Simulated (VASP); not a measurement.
Write the native input for VASP 6.6.1 that does the following.

* Task: single point
* Functional: PBEsol
* Potentials or basis: VASP PAW PBE potentials, release 64 (Pb_d)
* Cutoff: 520 eV
* k mesh: 18 × 18 × 18
* Occupations: gaussian, width 0.15 eV
* Spin: no spin polarisation
* Dipole correction: no
* Further INCAR settings: ALGO = Fast; EDIFF = 1e-07; NBANDS = 13

The structure of Pb lies in POSCAR:

```
Pb
1.0
   -1.7293919243      1.7293919243      2.5940878864
    1.7293919243     -1.7293919243      2.5940878864
    1.7293919243      1.7293919243     -2.5940878864
Pb
1
Direct
    0.0000000000      0.0000000000      0.0000000000
```

This cell differs from its parent crystal: ratio of the length along z to the lengths across it x 1.5, volume and fractional coordinates fixed.

These files were run (other wordings do the same):

INCAR

```
PREC = Accurate
ENCUT = 520
EDIFF = 1E-7
ISMEAR = 0
SIGMA = 0.15
LREAL = False
LASPH = True
NELM = 100
ALGO = Fast
ISIF = 2
LWAVE = False
LCHARG = False
GGA = PS
NBANDS = 13
```

KPOINTS

```
regular mesh
0
Gamma
  18 18 18
```

Potentials or basis: VASP PAW PBE potentials, release 64 (Pb_d).

Run with:

```console
$ cat potpaw_PBE.64/Pb_d/POTCAR > POTCAR
$ mpirun -np 1 vasp_std > vasp.out
```

It gave:

- Pressure: -1.5 GPa
- Band gap on the k mesh: zero (bands 7 and 8 overlap by 8.95 eV)

Caveat: the PAW data sets were made with another functional, which shifts forces and pressure a little; spin-orbit coupling is left out, which moves the levels of the heavy elements.

Run time: 110 s on 1 thread of Intel(R) Xeon(R) 6975P-C (Granite Rapids), on a shared host, peak memory 0.3 GiB.
